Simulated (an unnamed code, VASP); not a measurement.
## One calculation of C, two programs

File INCAR:

```
PREC = Accurate ; ENCUT = 520
EDIFF = 1E-6 ; ISMEAR = -1
SIGMA = 0.05 ; LREAL = F
LASPH = T ; NELM = 100
ALGO = Normal ; ISIF = 2
LWAVE = F ; LCHARG = F
NBANDS = 16
```

File KPOINTS:

```
Automatic mesh
0
Gamma
  13 13 7
```

Contents of POSCAR:

```
C
1.0
    2.4497381997      0.0000000000      0.0000000000
   -1.2248690999      2.1215355136      0.0000000000
    0.0000000000      0.0000000000      4.0803854456
C
4
Direct
    0.3333333333      0.6666666667      0.0628291463
    0.6666666667      0.3333333333      0.5628291463
    0.3333333333      0.6666666667      0.4371708537
    0.6666666667      0.3333333333      0.9371708537
```

Input for the unnamed code:

```yaml
crystal:
  lattice:
    - [2.4497381997, 0.0, 0.0]
    - [-1.2248690999, 2.1215355136, 0.0]
    - [0.0, 0.0, 4.0803854456]
  atoms:
    - { symbol: C, position: [0.3333333333, 0.6666666667, 0.0628291463] }
    - { symbol: C, position: [0.6666666667, 0.3333333333, 0.5628291463] }
    - { symbol: C, position: [0.3333333333, 0.6666666667, 0.4371708537] }
    - { symbol: C, position: [0.6666666667, 0.3333333333, 0.9371708537] }
hamiltonian:
  xc: lda
  pseudopotentials:
    kind: paw
    paw:
      C: "pseudopotentials/C.paw"
basis:
  ecutwfc: 420
  fft_grid_basis: typed
kpoints:
  mp_grid: { grid: [13, 13, 7], shift: [0, 0, 0] }
magnetization:
  spin_polarized: false
scf:
  occupations: { method: fermi_dirac, width: 0.05 }
  lower_state_search: "off"
output:
  stress: true
  write_density: true
  write_potential: true
  elf: true
  volumetric_format: npy
```

Alike in both runs: task single point; functional LDA; k mesh 13 × 13 × 7; occupations fermi-dirac, width 0.05 eV; no spin polarisation.

|  | VASP | unnamed code |
| --- | --- | --- |
| version | VASP 6.6.1 | unnamed code |
| potentials or method | VASP PAW LDA potentials, release 64 (C), cutoff 520 eV | plane waves (420 eV) with PAW, scalar-relativistic |
| valence electrons in the cell | 16 | 16 |

|  | VASP | unnamed code | unnamed code less VASP |
| --- | --- | --- | --- |
| gap on the k mesh at the Fermi level (eV) | 3.01 | 3.02 | +0.018 |
| pressure (GPa) | 22.4 | 20.6 | -1.83 |
| traceless stress, the component that is largest in VASP (GPa) | 0.25 | 0.29 | +0.043 |

LDA's correlation is that of Perdew and Zunger in VASP and of Perdew and Wang (1992) in the unnamed code.
